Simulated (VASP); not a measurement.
Here is a VASP 6.6.1 calculation.

INCAR

```
  ALGO = Normal
  EDIFF = 1E-6
  ENCUT = 500
  GGA_COMPAT = False
  ISIF = 2
  ISMEAR = 0
  LASPH = True
  LCHARG = True
  LELF = True
  LREAL = False
  LVHAR = True
  LWAVE = False
  NBANDS = 15
  NELM = 120
  PREC = Accurate
  SIGMA = 0.1
```

The input KPOINTS:

```
k-points
0
Gamma
  6 6 6
```

File POSCAR:

```
KCl
1.0
    0.0000000000      3.1561000000      3.1561000000
    3.1561000000      0.0000000000      3.1561000000
    3.1561000000      3.1561000000      0.0000000000
K Cl
1 1
Direct
    0.0000000000      0.0000000000      0.0000000000
    0.5000000000      0.5000000000      0.5000000000
```

Potentials or basis: VASP PAW LDA potentials, release 64 (K_sv, Cl).

The run is started by

```bash
$ cat potpaw_LDA.64/K_sv/POTCAR potpaw_LDA.64/Cl/POTCAR > POTCAR
$ mpirun -np 1 vasp_std > vasp.out
```

(1) Predict the band gap on the k mesh.

(2) What does it give for the pressure?

Results:

(1) 4.72 eV.

(2) -2.1 GPa.

Timing: the LDA single point behind this (2 atoms in its input) took 14 s on one MPI rank of AMD EPYC 7R13 (Zen 3). The host was shared, so the time is rough.
